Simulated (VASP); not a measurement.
Input of a VASP 6.6.1 run:

Contents of INCAR:

```
PREC = Accurate ; ENCUT = 520
EDIFF = 1E-6 ; ISMEAR = -1
SIGMA = 0.05 ; LREAL = F
LASPH = T ; NELM = 60
ALGO = Normal ; ISIF = 2
LWAVE = F ; LCHARG = F
GGA = PE ; NBANDS = 32
```

Contents of KPOINTS:

```
Automatic mesh
0
Gamma
  5 5 5
```

POSCAR

```
La3InB
1.0
    5.4334647304      0.0000000000      0.0000000000
    0.0000000000      5.4334647304      0.0000000000
    0.0000000000      0.0000000000      5.4334647304
La In B
3 1 1
Direct
    0.0000000000      0.5000000000      0.5000000000
    0.5000000000      0.5000000000      0.0000000000
    0.5000000000      0.0000000000      0.5000000000
    0.0000000000      0.0000000000      0.0000000000
    0.5000000000      0.5000000000      0.5000000000
```

Potentials or basis: VASP PAW PBE potentials, release 64 (La, In_d, B).

The run is started by

```console
$ cat potpaw_PBE.64/La/POTCAR potpaw_PBE.64/In_d/POTCAR potpaw_PBE.64/B/POTCAR > POTCAR
$ mpirun -np 1 vasp_std > vasp.out
```

(1) What does it give for the band gap on the k mesh?

(2) What does it give for the pressure?

Results:

(1) zero (an odd number of electrons rules out a gap without spin polarisation).

(2) -2.2 GPa.

Caveat: spin-orbit coupling is left out, which moves the levels of the heavy elements.

Timing: the PBE single point behind this (5 atoms in its input) took 46 s on one MPI rank of Intel Xeon 6975P-C (Granite Rapids). The host was shared, so the time is rough.
